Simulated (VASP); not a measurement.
Input of a VASP 6.6.1 run:

Contents of INCAR:

```
SYSTEM = TaSe2
PREC     = Accurate       ! precision mode
ENCUT    = 400            ! plane-wave cutoff, eV
EDIFF    = 1E-6           ! SCF threshold, eV
ISMEAR   = 0              ! smearing method
SIGMA    = 0.04           ! smearing width, eV
LREAL    = .False.        ! projectors in reciprocal space
LASPH    = .True.         ! aspherical terms in the spheres
NELM     = 120            ! most SCF steps
ALGO     = Normal         ! electronic algorithm
ISIF     = 2              ! what is computed and relaxed
LWAVE    = .False.        ! write WAVECAR
LCHARG   = .False.        ! write CHGCAR
LDIPOL   = .True.       
IDIPOL   = 3            
DIPOL    = 0.5 0.5 0.372
GGA      = PS             ! functional
IVDW     = 12             ! dispersion correction
NBANDS   = 18             ! bands
GGA_COMPAT= .False.      
NELMDL   = -8
```

Contents of KPOINTS:

```
regular mesh
0
Gamma
  12 12 1
  0 0 0
```

The input POSCAR:

```
TaSe2
1.0
    3.3683163417      0.0000000000      0.0000000000
   -1.6841581709      2.9170475199      0.0000000000
    0.0000000000      0.0000000000     25.0200000000
Se Ta
2 1
Direct
    0.6666666667      0.3333333333      0.3045054636
    0.6666666667      0.3333333333      0.4386759557
    0.3333333333      0.6666666667      0.3718255316
```

Potentials or basis: VASP PAW PBE potentials, release 64 (Se, Ta_pv).

The run is started by

```bash
$ cat potpaw_PBE.64/Se/POTCAR potpaw_PBE.64/Ta_pv/POTCAR > POTCAR
$ mpirun -np 1 vasp_std > vasp.out
```

Q: Predict the largest force.

A: 0.140 eV/Å.

Q: Estimate the band gap on the k mesh.

A: Zero (an odd number of electrons rules out a gap without spin polarisation).

Forces on the atoms (eV/Å):
```
Se   0.000  0.000 -0.009
Se   0.000  0.000  0.140
Ta   0.000  0.000 -0.131
```

Caveat: the PAW data sets were made with another functional, which shifts forces and pressure a little; spin-orbit coupling is left out, which moves the levels of the heavy elements.

The PBEsol+D3(BJ) single point behind this (3 atoms in its input) needed 98 s of wall time on one MPI rank of AMD EPYC 7R43 (Zen 3). The host was shared, so the time is rough.
